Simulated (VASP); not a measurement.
Crystal: Rb2ZrH4.

```
Rb Zr H
1.0
     0.00000    4.21382    4.21382
     4.21382    0.00000    4.21382
     4.21382    4.21382    0.00000
Rb Zr H
2 1 4
Direct
  0.50000 0.50000 0.50000
  0.75000 0.75000 0.75000
  0.25000 0.25000 0.25000
  0.91688 0.91688 0.91688
  0.91688 0.91688 0.24935
  0.91688 0.24935 0.91688
  0.24935 0.91688 0.91688
```

The cell was generated, and may not be a known phase.

```yaml
Program: VASP 6.6.1
Task: relaxation of cell and atoms
Functional: PBE
Potentials_or_basis: VASP PAW PBE potentials, release 64 (Rb_sv, Zr_sv, H)
Cutoff: 500 eV
k_mesh: 3 × 3 × 3
Occupations: gaussian, width 0.15 eV
Spin: no spin polarisation
```

At the start: pressure -1.5 GPa; volume 21.38 Å³/atom.

Q: How do energy, volume and symmetry change on relaxing?

A: Over 9 steps the energy falls by 45.2 meV/atom and the volume is 18.41 Å³/atom (-13.9 %); space group F-43m (No. 216, to 0.1 Å) before and after.

The path:
```
step  energy change (eV)  largest force (eV/Å)  pressure (GPa)  volume (Å³)
   1              0.0000                0.3812           -1.49       149.64
   2             -0.0643                0.3817           -1.23       145.38
   3             -0.2041                0.3809           -0.13       133.07
   4             -0.0885                0.0886            4.17       110.58
   5             -0.2312                0.3638            0.79       126.26
   6             -0.2329                0.3458            1.16       123.92
   7             -0.2915                0.1333            0.97       124.33
   8             -0.3014                0.0009            0.94       124.55
   9             -0.3167                0.0233            0.23       128.88
```

Final structure:
```yaml
crystal:
  lattice:
    - [0.00000, 4.00910, 4.00910]
    - [4.00910, 0.00000, 4.00910]
    - [4.00910, 4.00910, 0.00000]
  atoms:
    - { symbol: Rb, position: [0.50000, 0.50000, 0.50000] }
    - { symbol: Rb, position: [0.75000, 0.75000, 0.75000] }
    - { symbol: Zr, position: [0.25000, 0.25000, 0.25000] }
    - { symbol: H, position: [0.93085, 0.93085, 0.93085] }
    - { symbol: H, position: [0.93085, 0.93085, 0.20745] }
    - { symbol: H, position: [0.93085, 0.20745, 0.93085] }
    - { symbol: H, position: [0.20745, 0.93085, 0.93085] }
```

Caveat: the k points lie up to 0.45 Å⁻¹ apart in the final cell, too coarse for converged energies and pressures of a metal.

Time and hardware: the PBE cell relaxation behind this (7 atoms in its input) needed 4 min of wall time on one MPI rank of Intel Xeon 8481C. Command: `mpirun -np 1 vasp_std > vasp.out`. The host was shared with other jobs.
